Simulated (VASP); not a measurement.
# LiBe16 (a cell with a defect) in VASP: a series of runs

The runs below take LiBe16 (a cell with a defect) through single point, with r2SCAN+D3(BJ).

All numbers are computed with VASP 6.6.1; they aren't measurements. Logs are shortened: lines on timing, memory, paths and dates and some standing lists are left out, and cuts for length are marked.

### 1 The cell of the first run

The cell holds a defect, 17 atoms: a = 4.580 Å, b = 3.966 Å, c = 7.177 Å, α = 90.00°, β = 90.00°, γ = 90.00°.

### 2 Single point, r2SCAN+D3(BJ)

Contents of POSCAR:

```
LiBe16
1.0
   -2.2900000000     -3.9663960000      0.0000000000
    3.4350000000     -1.9831980000      0.0000000000
    0.0000000000      0.0000000000      7.1768600000
Be Li
16 1
Direct
    0.7551895089      0.4995685518     -0.0130200394
    0.4887181690      0.3441422437      0.2252128368
    0.7121939626      0.3043930639      0.4581778104
    0.5075765509      0.3749567108      0.7302441458
    0.4952082913      0.0038890792      0.0090259529
    0.2515335291      0.8372156569      0.2504593931
    0.4880945854     -0.0707954583      0.5211446231
    0.2475400800      0.8357632556      0.7635662393
    0.2564859047      0.5089085071     -0.0034908024
    0.0053476605      0.3587982948      0.2414717578
    0.2911712988      0.4949235151      0.4805448344
    0.0293993531      0.3229221306      0.7587280510
    0.0067598001      0.0052879017      0.0115911415
    0.7515974564      0.8673485226      0.2677190303
    0.0709566607      0.0705440329      0.4968307867
    0.7425952802      0.9164425594      0.7817992827
   -0.1092594229      0.6671321460      0.5622786288
```

Contents of INCAR.step1:

```
PREC = Accurate
ENCUT = 520
ISMEAR = 0
SIGMA = 0.05
LREAL = Auto
LASPH = True
NELM = 80
NBANDS = 32
GGA = PE
ALGO = Normal
EDIFF = 1E-4
LWAVE = True
LCHARG = False
```

Contents of INCAR.step2:

```
PREC = Accurate
ENCUT = 520
EDIFF = 1E-7
ISMEAR = 0
SIGMA = 0.05
LREAL = Auto
LASPH = True
NELM = 80
ALGO = Normal
ISIF = 2
LWAVE = False
LCHARG = False
METAGGA = R2SCAN
LMIXTAU = True
IVDW = 12
VDW_S6 = 1.0
VDW_S8 = 0.78981345
VDW_A1 = 0.49484001
VDW_A2 = 5.73083694
NBANDS = 32
ISTART = 1
```

Contents of KPOINTS:

```
Automatic mesh
0
Gamma
  5 6 4
```

Potentials or basis: VASP PAW PBE potentials, release 64 (Be, Li_sv).

Run with:

```bash
> cat potpaw_PBE.64/Be/POTCAR potpaw_PBE.64/Li_sv/POTCAR > POTCAR
> cp INCAR.step1 INCAR
> mpirun -np 1 vasp_std > vasp.out
> cp INCAR.step2 INCAR
> mpirun -np 1 vasp_std > vasp.out
```

OUTCAR:

```text
PREC = Accurate
   ENCUT = 520
   EDIFF = 1E-7
   ISMEAR = 0
   LREAL = Auto
   LASPH = True
   NELM = 80
   ISIF = 2
   METAGGA = R2SCAN
   IVDW = 12
   ISTART = 1
 IVDW          = 12

 ion  position               nearest neighbor table
   1  0.755  0.500  0.987-  12 2.18   2 2.19  16 2.21   4 2.22  10 2.23  13 2.28   9 2.29   9 2.30
                             5 2.30  13 2.32   5 2.33
   2  0.489  0.344  0.225-   3 1.97   5 2.06   9 2.06  11 2.13   1 2.19  10 2.22   6 2.24  14 2.26
                             6 2.29  10 2.37
   3  0.712  0.304  0.458-  17 1.82   7 1.86  15 1.91   2 1.97  10 2.07  11 2.08   4 2.18  14 2.21
[... 17 lines left out ...]
  12  0.029  0.323  0.759-  17 2.06  16 2.09   9 2.13  15 2.14   8 2.18   1 2.18   4 2.21  13 2.21
                             8 2.27
  13  0.007  0.005  0.012-  16 2.08   6 2.15  10 2.17   8 2.20  12 2.21   5 2.24  14 2.25   9 2.28
                             1 2.28   9 2.30   1 2.32   5 2.34
  14  0.752  0.867  0.268-   7 2.20   3 2.21  13 2.25   2 2.26   5 2.26  10 2.28   6 2.30   6 2.30
                            10 2.34  15 2.34  17 2.35
  15  0.071  0.071  0.497-  17 1.86   3 1.91  11 1.97   7 2.00  12 2.14   6 2.16  10 2.18   8 2.28
                            14 2.34
  16  0.743  0.916  0.782-  17 1.98   5 2.02  13 2.08  12 2.09   4 2.15   7 2.20   1 2.21   8 2.29
                             8 2.34
  17  0.891  0.667  0.562-   3 1.82  15 1.86  16 1.98  11 2.04  12 2.06   7 2.14   8 2.28  14 2.35
                             4 2.42

  LATTYP: Found a simple orthorhombic cell.
 ALAT       =     3.9663962620
 B/A-ratio  =     1.1547004875
 C/A-ratio  =     1.8094157835

  Lattice vectors:

 A1 = (  -3.4350000000,   1.9831980000,   0.0000000000)
 A2 = (  -2.2900000000,  -3.9663960000,   0.0000000000)
 A3 = (   0.0000000000,   0.0000000000,   7.1768600000)

Analysis of symmetry for initial positions (statically):
=====================================================================
 Subroutine PRICEL returns:
 Original cell was already a primitive cell.

 Routine SETGRP: Setting up the symmetry group for a
 simple orthorhombic supercell.

 Subroutine GETGRP returns: Found  1 space group operations
 (whereof  1 operations were pure point group operations)
 out of a pool of  8 trial point group operations.

The static configuration has the point symmetry C_1 .

Analysis of symmetry for dynamics (positions and initial velocities):
=====================================================================
 Subroutine PRICEL returns:
 Original cell was already a primitive cell.

 Routine SETGRP: Setting up the symmetry group for a
 simple orthorhombic supercell.

 Subroutine GETGRP returns: Found  1 space group operations
 (whereof  1 operations were pure point group operations)
 out of a pool of  8 trial point group operations.

The dynamic configuration has the point symmetry C_1 .

 Subroutine INISYM returns: Found  1 space group operations
 (whereof  1 operations are pure point group operations),
 and found     1 'primitive' translations

----------------------------------------------------------------------------------------

                                     Primitive cell

  volume of cell :     130.3755

  direct lattice vectors                    reciprocal lattice vectors
    -2.290000000 -3.966396000  0.000000000    -0.109170306 -0.189088533  0.000000000
     3.435000000 -1.983198000  0.000000000     0.218340611 -0.126059022  0.000000000
     0.000000000  0.000000000  7.176860000     0.000000000  0.000000000  0.139336702

  length of vectors
     4.579999697  3.966396262  7.176860000     0.218340626  0.252118027  0.139336702

  position of ions in fractional coordinates (direct lattice)
     0.755189509  0.499568552  0.986979961
     0.488718169  0.344142244  0.225212837
     0.712193963  0.304393064  0.458177810
     0.507576551  0.374956711  0.730244146
     0.495208291  0.003889079  0.009025953
     0.251533529  0.837215657  0.250459393
[... 9 lines left out ...]
     0.742595280  0.916442559  0.781799283
     0.890740577  0.667132146  0.562278629

  ion indices of the primitive-cell ions
   primitive index   ion index
                 1           1
                 2           2
                 3           3
                 4           4
                 5           5
                 6           6
[... 9 lines left out ...]
                16          16
                17          17

----------------------------------------------------------------------------------------

 KPOINTS: Automatic mesh

Automatic generation of k-mesh.
 Grid dimensions read from file:
 generate k-points for:    5    6    4

 Generating k-lattice:

  Cartesian coordinates                     Fractional coordinates (reciprocal lattice)
    -0.021834061 -0.037817707  0.000000000     0.200000000  0.000000000  0.000000000
     0.036390102 -0.021009837  0.000000000    -0.000000000  0.166666667  0.000000000
     0.000000000  0.000000000  0.034834175     0.000000000  0.000000000  0.250000000

  Length of vectors
     0.043668125  0.042019671  0.034834175

  Shift w.r.t. Gamma in fractional coordinates (k-lattice)
     0.000000000  0.000000000  0.000000000

 Subroutine IBZKPT returns following result:
 ===========================================

 Found     62 irreducible k-points:

 Following reciprocal coordinates:
            Coordinates               Weight
  0.000000  0.000000  0.000000      1.000000
  0.200000  0.000000  0.000000      2.000000
  0.400000  0.000000  0.000000      2.000000
  0.000000  0.166667  0.000000      2.000000
  0.200000  0.166667  0.000000      2.000000
 -0.200000  0.166667  0.000000      2.000000
[... 16 lines left out ...]
  0.000000  0.166667 -0.250000      2.000000
  0.200000  0.166667  0.250000      2.000000
 [... further k-points ...]
   k-points           NKPTS =     62   k-points in BZ     NKDIM =     62   number of bands    NBANDS=     32
   number of dos      NEDOS =    301   number of ions     NIONS =     17
   total plane-waves  NPLWV =  58320
   dimension x,y,z NGX =    36 NGY =   30 NGZ =   54
   dimension x,y,z NGXF=    72 NGYF=   60 NGZF=  108
   ions per type =              16   1
   NGX,Y,Z   is equivalent  to a cutoff of  13.07, 12.57, 12.51 a.u.
   NGXF,Y,Z  is equivalent  to a cutoff of  26.13, 25.15, 25.02 a.u.
 SYSTEM =  unknown system
   PREC   = accura    normal or accurate (medium, high low for compatibility)
   ISTART =      1    job   : 0-new  1-cont  2-samecut
   ICHARG =      0    charge: 1-file 2-atom 10-const
   ISPIN  =      1    spin polarized calculation?
   LNONCOLLINEAR =      F non collinear calculations
   LSORBIT =      F    spin-orbit coupling
   LASPH  =      T    aspherical Exc in radial PAW
   ENCUT  =  520.0 eV  38.22 Ry    6.18 a.u.   8.52  7.37 13.34*2*pi/ulx,y,z
   NELM   =     80;   NELMIN=  2; NELMDL=  0     # of ELM steps
   EDIFF  = 0.1E-06   stopping-criterion for ELM
   LREAL  =      T    real-space projection
   EDIFFG = 0.1E-05   stopping-criterion for IOM
   NSW    =      0    number of steps for IOM
   IBRION =     -1    ionic relax: 0-MD 1-quasi-New 2-CG
   NFREE  =      0    steps in history (QN), initial steepest desc. (CG)
   ISIF   =      2    stress and relaxation
   ISYM   =      2    0-nonsym 1-usesym 2-fastsym
   POTIM  = 0.5000    time-step for ionic-motion
   TEBEG  =    0.0;   TEEND  =   0.0 temperature during run
   PSTRESS=    0.0 pullay stress
   NELECT =      35.0000    total number of electrons
   NUPDOWN=      -1.0000    fix difference up-down
   EMIN   =  10.00;   EMAX   =-10.00  energy-range for DOS
   EFERMI =   0.00;   METHOD = LEGACY
   ISMEAR =     0;   SIGMA  =   0.05  broadening in eV -4-tet -1-fermi 0-gaus
   EFERMI_NEDOS =   21; number of points for ismear=-14 and -15
   IALGO  =     38    algorithm
   IMIX   =      4    mixing-type and parameters
     AMIX     =   0.40;   BMIX     =  1.00
     AMIX_MAG =   1.60;   BMIX_MAG =  1.00
  volume/ion in A,a.u.               =       7.67        51.75
  Fermi-wavevector in a.u.,A,eV,Ry     =   1.056085  1.995711 15.174786  1.115315
  Thomas-Fermi vector in A             =   2.191307
   LORBIT       =      0    0 simple, 1 ext, 2 COOP (PROOUT), +10 PAW based schemes
   METAGGA = R2SCAN    functional components
   LHFCALC =     F    Hartree Fock is set to
   AEXX    =    0.0000 exact exchange contribution
   IVDW    =    12    specifies the selected vdW correction
   LEPSILON=     F    determine dielectric tensor
   LRPA    =     F    only Hartree local field effects (RPA)
 non-spin polarized calculation
 Gauss-broadening in eV      SIGMA  =   0.05
  energy-cutoff  :      520.00
  volume of cell :      130.38
 maximum number of plane-waves:      3532
 NGX is ok and might be reduce to    36

 number of electron      34.9999998 magnetization

 Free energy of the ion-electron system (eV)
  ---------------------------------------------------
  ext. energy  EPLUGINS =         0.00000000
  ---------------------------------------------------
  free energy    TOTEN  =       -66.55229207 eV

  energy without entropy =      -66.55061741  energy(sigma->0) =      -66.55145474

 E-fermi :   7.3739     XC(G=0): -11.3199

 val. band max:        7.3541909878   @ k =   0.2000   0.1667   0.0000
 cond. band min:       7.4171896539   @ k =   0.0000   0.5000   0.2500
 fundamental gap:      0.0629986661
 Fermi energy:         7.3738780490

 k-point     1 :       0.0000    0.0000    0.0000
  band No.  band energies     occupation
      1     -40.9011      2.00000
      2      -4.8395      2.00000
      3      -2.7491      2.00000
      4      -2.4412      2.00000
      5       0.6513      2.00000
      6       0.7653      2.00000
[... 757 lines left out ...]
     28      12.3054      0.00000
     29      12.6441      0.00000

 [... further k-points ...]

 [bands above 29 left out]

------------------------ aborting loop because EDIFF is reached ----------------------------------------

 Edisp (eV)   -2.96392

 E8    (eV) :    -0.7801

  FORCE on cell =-STRESS in cart. coord.  units (eV):
  Direction    XX          YY          ZZ          XY          YZ          ZX
  --------------------------------------------------------------------------------------
  -------------------------------------------------------------------------------------
  Total       6.06789     8.88855     6.50676    -0.86696    -1.09314     0.83650
  in kB      74.56792   109.23088    79.96121   -10.65396   -13.43352    10.27975
  external pressure =       87.92 kB  Pullay stress =        0.00 kB

 VOLUME and BASIS-vectors are now :
 -----------------------------------------------------------------------------
  energy-cutoff  :      520.00
  volume of cell :      130.38
      direct lattice vectors                 reciprocal lattice vectors
    -2.290000000 -3.966396000  0.000000000    -0.109170306 -0.189088533  0.000000000
     3.435000000 -1.983198000  0.000000000     0.218340611 -0.126059022  0.000000000
     0.000000000  0.000000000  7.176860000     0.000000000  0.000000000  0.139336702

 POSITION                                       TOTAL-FORCE (eV/Angst)
 -----------------------------------------------------------------------------------
     -0.01337     -3.98612      7.08342         0.059795     -0.045731      0.086760
      0.06296     -2.62095      1.61632         0.022462     -0.008846     -0.003052
     -0.58533     -3.42852      3.28828        -0.251618      0.255315     -0.001815
      0.12563     -2.75686      5.24086        -0.062328     -0.014405      0.069083
     -1.12067     -1.97190      0.06478         0.005744     -0.037284     -0.047184
      2.29982     -2.65805      1.79751         0.030034     -0.004450      0.031398
[... 9 lines left out ...]
      1.44744     -4.76291      5.61086        -0.231056      0.065020     -0.009278
      0.25180     -4.85608      4.03539         0.037645     -0.019050     -0.514639
 -----------------------------------------------------------------------------------
    total drift:                                0.019092     -0.002860     -0.011894

  FREE ENERGIE OF THE ION-ELECTRON SYSTEM (eV)
  ---------------------------------------------------
  free  energy   TOTEN  =       -69.5162097696 eV

  energy  without entropy=      -69.5145351125  energy(sigma->0) =      -69.51537244
```

Run time: 12 min. Hardware: 1 thread of Intel Xeon 6975P-C (Granite Rapids), shared host; peak memory 0.33 GiB.

Results:

- Free energy: -69.5162 eV
- Largest force: 0.516 eV/Å
- Band gap on the k mesh: zero (an odd number of electrons rules out a gap without spin polarisation)
- Dispersion energy per atom: -0.174 eV

Forces in eV/Å, atoms in the order of the input:
```
Be   0.060 -0.046  0.087
Be   0.022 -0.009 -0.003
Be  -0.252  0.255 -0.002
Be  -0.062 -0.014  0.069
Be   0.006 -0.037 -0.047
Be   0.030 -0.004  0.031
Be  -0.024  0.138  0.040
Be   0.066  0.099  0.019
Be   0.024 -0.020  0.032
Be   0.063 -0.033  0.069
Be  -0.092 -0.123  0.011
Be   0.163  0.033  0.069
Be   0.063 -0.041  0.055
Be   0.046 -0.022  0.036
Be   0.082 -0.220  0.058
Be  -0.231  0.065 -0.009
Li   0.038 -0.019 -0.515
```

Caveat: the cutoff is under 1.25 times the usual one of these potentials, so pressure, stress and relaxed cells hold a basis-set (Pulay) error; the PAW data sets were made with another functional, which shifts forces and pressure a little.

### 3 Single point, r2SCAN+D3(BJ)

Contents of POSCAR:

```
LiBe16
1.0
   -2.2900000000     -3.9663960000      0.0000000000
    3.4350000000     -1.9831980000      0.0000000000
    0.0000000000      0.0000000000      7.1768600000
Be Li
16 1
Direct
    0.7524014209      0.4712056052     -0.0293218761
    0.4942107112      0.3355608526      0.2309281496
    0.7378198091      0.4144001056      0.4557483356
    0.4914641657      0.3939624278      0.7203612722
    0.4869966027     -0.0061629636      0.0204150562
    0.2562069871      0.8282585154      0.2477518023
    0.5080535640     -0.0408187302      0.5156696661
    0.2884446670      0.8355767940      0.7647260780
    0.2541888985      0.4972671259     -0.0074400225
    0.0063218469      0.3346413477      0.2300359767
    0.2511090717      0.4984252618      0.4785794902
    0.0657193255      0.2648778036      0.7488734628
    0.0067851792     -0.0242031848      0.0044328578
    0.7541672432      0.8433167356      0.2597652734
    0.0329604071      0.0204548275      0.4848166190
    0.7140893949      1.0119527553      0.7920175397
   -0.1088988851      0.6656799281      0.6674619541
```

Contents of INCAR.step1:

```
ALGO     = Normal         # electronic algorithm
EDIFF    = 1E-4           # SCF threshold, eV
ENCUT    = 520            # plane-wave cutoff, eV
GGA      = PE             # functional
ISMEAR   = 0              # smearing method
LASPH    = True           # aspherical terms in the spheres
LCHARG   = False          # write CHGCAR
LREAL    = Auto         
LWAVE    = True           # write WAVECAR
NBANDS   = 32             # bands
NELM     = 60             # most SCF steps
PREC     = Accurate       # precision mode
SIGMA    = 0.05           # smearing width, eV
```

Contents of INCAR.step2:

```
ALGO     = Normal         # electronic algorithm
EDIFF    = 1E-7           # SCF threshold, eV
ENCUT    = 520            # plane-wave cutoff, eV
ISIF     = 2              # what is computed and relaxed
ISMEAR   = 0              # smearing method
ISTART   = 1            
IVDW     = 12             # dispersion correction
LASPH    = True           # aspherical terms in the spheres
LCHARG   = False          # write CHGCAR
LMIXTAU  = True         
LREAL    = Auto         
LWAVE    = False          # write WAVECAR
METAGGA  = R2SCAN         # meta-GGA
NBANDS   = 32             # bands
NELM     = 60             # most SCF steps
PREC     = Accurate       # precision mode
SIGMA    = 0.05           # smearing width, eV
VDW_A1   = 0.49484001   
VDW_A2   = 5.73083694   
VDW_S6   = 1.0          
VDW_S8   = 0.78981345
```

Contents of KPOINTS:

```
k-points
0
Gamma
  5 6 4
```

Potentials or basis: VASP PAW PBE potentials, release 64 (Be, Li_sv).

Run with:

```bash
> cat potpaw_PBE.64/Be/POTCAR potpaw_PBE.64/Li_sv/POTCAR > POTCAR
> cp INCAR.step1 INCAR
> mpirun -np 1 vasp_std > vasp.out
> cp INCAR.step2 INCAR
> mpirun -np 1 vasp_std > vasp.out
```

It took 14 min on 1 thread of Intel Xeon 6975P-C (Granite Rapids), shared host; peak memory 0.33 GiB.

Results (log left out):

* Free energy: -69.4115 eV
* Largest force: 0.498 eV/Å
* Band gap on the k mesh: zero (an odd number of electrons rules out a gap without spin polarisation)
* Dispersion energy per atom: -0.174 eV

Forces in eV/Å, atoms in the order of the input:
```
Be  -0.045  0.042 -0.033
Be  -0.040 -0.014  0.025
Be   0.156 -0.149 -0.038
Be   0.103  0.027 -0.039
Be  -0.040  0.021  0.001
Be  -0.026 -0.004 -0.026
Be   0.024 -0.055 -0.062
Be  -0.043 -0.123 -0.023
Be  -0.015  0.032 -0.026
Be  -0.052  0.027 -0.048
Be   0.038  0.069 -0.024
Be  -0.193 -0.028 -0.029
Be  -0.055  0.029 -0.037
Be  -0.079  0.023 -0.062
Be  -0.030  0.122 -0.066
Be   0.291 -0.049 -0.012
Li   0.007  0.030  0.497
```

Levels at points of the mesh, in eV from the Fermi level:
```tsv
k point	band 14	band 15	band 16	band 17	band 18	band 19	band 20	band 21
(0.00, 0.00, 0.00)	-3.74	-3.29	-0.86	-0.67	0.18	0.38	0.75	1.47
(0.00, 0.50, 0.00)	-3.91	-3.44	-2.91	-2.07	-0.17	0.32	0.91	1.21
(0.00, 0.00, 0.50)	-2.24	-2.16	-1.77	-1.57	-0.04	0.49	1.38	1.84
(0.00, 0.50, 0.50)	-4.33	-3.80	-3.63	-2.95	0.58	1.22	1.87	2.33
```

Caveat: the cutoff is under 1.25 times the usual one of these potentials, so pressure, stress and relaxed cells hold a basis-set (Pulay) error; the PAW data sets were made with another functional, which shifts forces and pressure a little.

The gap in the log of VASP goes by the Fermi energy; the results here count the filled bands.